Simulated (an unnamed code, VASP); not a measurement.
# Two plane-wave programs on PbSe

```
Pb Se
1.0
     0.00000    3.08870    3.08870
     3.08870    0.00000    3.08870
     3.08870    3.08870    0.00000
Pb Se
1 1
Cartesian
  0.0000 0.0000 0.0000
  3.0887 3.0887 3.0887
```

Alike in both runs: task single point; functional HSE06; k mesh 6 × 6 × 6; no spin polarisation.

```csv
,VASP,unnamed code
version,VASP 6.6.1,unnamed code
potentials or method,"VASP PAW PBE potentials, release 64 (Pb_d, Se)","plane waves, PAW"
plane-wave cutoff (eV),400,420
occupations,"gaussian, width 0.01 eV",fixed
valence electrons in the cell,20,30
```

The unnamed code gave:

```
gap on the k mesh at the Fermi level (eV) : 0.79
pressure (GPa)                            : -0.2
```

Q: Which values does VASP return?

A: gap on the k mesh at the Fermi level (eV): 0.80; pressure (GPa): -0.3.

VASP's potentials hold 20 valence electrons a cell and the unnamed code's 30, so a difference there can come from the potentials and not from the codes. The unnamed code's warnings: stress exchange threshold loose, stress scf threshold loose.

Neither program's run includes spin-orbit coupling.

Time and hardware:

|  | VASP | unnamed code |
| --- | --- | --- |
| wall time | not given | 7.8 min |
| run on | 1 core | 2 threads |
| processor | Intel Xeon Platinum 8259CL (Skylake/Cascade Lake) | not recorded |
| launch command | `mpirun -np 1 vasp_std > vasp.out` | `dft run input.yaml --threads 2 --pin off --max-ram 2211MiB --backend cpu --events-out ev --progress --plain --runs-dir out` |

Each time is that of a single run on a shared host, so it is rough. A time includes anything else that the run computed. The unnamed code was a development build. These times show the scale of the cost.
